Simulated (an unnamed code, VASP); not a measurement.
## Two plane-wave programs on TiAl

File INCAR:

```
SYSTEM = TiAl
PREC = Accurate
ENCUT = 520
EDIFF = 1E-6
ISMEAR = 0
SIGMA = 0.15
LREAL = .FALSE.
LASPH = .TRUE.
NELM = 100
ALGO = Fast
ISIF = 2
LWAVE = .FALSE.
LCHARG = .FALSE.
GGA = PS
NBANDS = 14
```

File KPOINTS:

```
regular mesh
0
G
  24 24 14
  0 0 0
```

Contents of POSCAR:

```
TiAl
1.0
    2.7339084333      0.0000000000      0.0000000000
   -1.3669542166      2.3676341549      0.0000000000
    0.0000000000      0.0000000000      4.4351469498
Ti Al
1 1
Direct
    0.0000000000      0.0000000000      0.0000000000
    0.3333333333      0.6666666667      0.5000000000
```

Input for the unnamed code:

```yaml
crystal:
  lattice:
    - [2.7339084333, 0.0, 0.0]
    - [-1.3669542166, 2.3676341549, 0.0]
    - [0.0, 0.0, 4.4351469498]
  atoms:
    - { symbol: Ti, position: [0.0, 0.0, 0.0] }
    - { symbol: Al, position: [0.3333333333, 0.6666666667, 0.5] }
basis:
  ecutwfc: 420
kpoints:
  mp_grid: { grid: [24, 24, 14] }
hamiltonian:
  xc: pbesol
scf:
  occupations: { method: gaussian, width: 0.15 }
output:
  forces: true
  stress: true
  eigenvalues: true
```

Change from the starting cell: strain -0.040 along x and y, -0.040 along z, atoms carried along.

Alike in both runs: task single point; functional PBEsol; k mesh 24 × 24 × 14; occupations gaussian, width 0.15 eV; no spin polarisation.

```csv
,VASP,unnamed code
version,VASP 6.6.1,unnamed code
potentials or method,"VASP PAW PBE potentials, release 64 (Ti_sv, Al)","scalar-relativistic, plane waves, PAW"
plane-wave cutoff (eV),520,420
valence electrons in the cell,15,15
```

```csv
,VASP,unnamed code,unnamed code less VASP
gap on the k mesh at the Fermi level (eV),none,none,-
pressure (GPa),17.2,17.3,+0.08
"traceless stress, the component that is largest in VASP (GPa)",2.26,2.17,-0.088
```

VASP's potentials were made for PBE, not for PBEsol. A gap of «none» marks a metal or a gap that the smearing closes. With one functional, cell and mesh, what is left measures potentials, basis and numerics.

How long it took:

|  | unnamed code | VASP |
| --- | --- | --- |
| wall time | 3.4 s | not given |
| run on | 2 threads | 1 core |
| processor | Intel Xeon 6975P-C (Granite Rapids) | Intel Xeon 6975P-C (Granite Rapids) |
| launch command | `dft run input.yaml --threads 2 --pin off --max-ram 5120MiB --backend cpu --events-out ev --progress --plain --runs-dir out` | `mpirun -np 1 vasp_std > vasp.out` |

Each run was timed once on a host shared with other jobs, which can slow it. A run may also have computed things that aren't shown. The unnamed code was a development build.
